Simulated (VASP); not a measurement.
Input of a VASP 6.6.1 run:

INCAR

```
SYSTEM = PtSe2
ALGO = Normal ; DIPOL = 0.5 0.5 0.500
EDIFF = 1E-6 ; ENCUT = 400
GGA = PE ; GGA_COMPAT = .False.
IDIPOL = 3 ; ISIF = 2
ISMEAR = 0 ; IVDW = 12
LASPH = .True. ; LCHARG = .False.
LDIPOL = .True. ; LREAL = .False.
LWAVE = .False. ; NBANDS = 18
NELM = 120 ; NELMDL = -8
PREC = Accurate ; SIGMA = 0.1
```

Contents of KPOINTS:

```
k-points
0
Gamma
  15 15 1
  0 0 0
```

Contents of POSCAR:

```
PtSe2
1.0
    3.5660000000      0.0000000000      0.0000000000
   -1.7830000000      3.0882465899      0.0000000000
    0.0000000000      0.0000000000     32.0000000000
Pt Se
1 2
Direct
    0.0000000000      0.0000000000      0.5000000000
    0.3333333333      0.6666666667      0.5446562500
    0.3333333333      0.6666666667      0.4553437500
```

Potentials or basis: VASP PAW PBE potentials, release 64 (Pt, Se).

Command:

```console
$ cat potpaw_PBE.64/Pt/POTCAR potpaw_PBE.64/Se/POTCAR > POTCAR
$ mpirun -np 1 vasp_std > vasp.out
```

**Question.** Predict the largest force.

**Answer.** 0.978 eV/Å.

**Question.** Predict the dispersion energy per atom.

**Answer.** -0.316 eV.

**Question.** Predict the band gap on the k mesh.

**Answer.** Zero (bands 11 and 12 overlap by 0.89 eV).

Forces in eV/Å, atoms in the order of the input:
```
Pt   0.000  0.000  0.000
Se   0.000  0.000  0.978
Se   0.000  0.000 -0.978
```

Caveat: spin-orbit coupling is left out, which moves the levels of the heavy elements.

Timing: the PBE+D3(BJ) single point behind this (3 atoms in its input) took 3 min of wall time on one MPI rank of Intel Xeon (Emerald Rapids). The host was shared, so the time is rough.
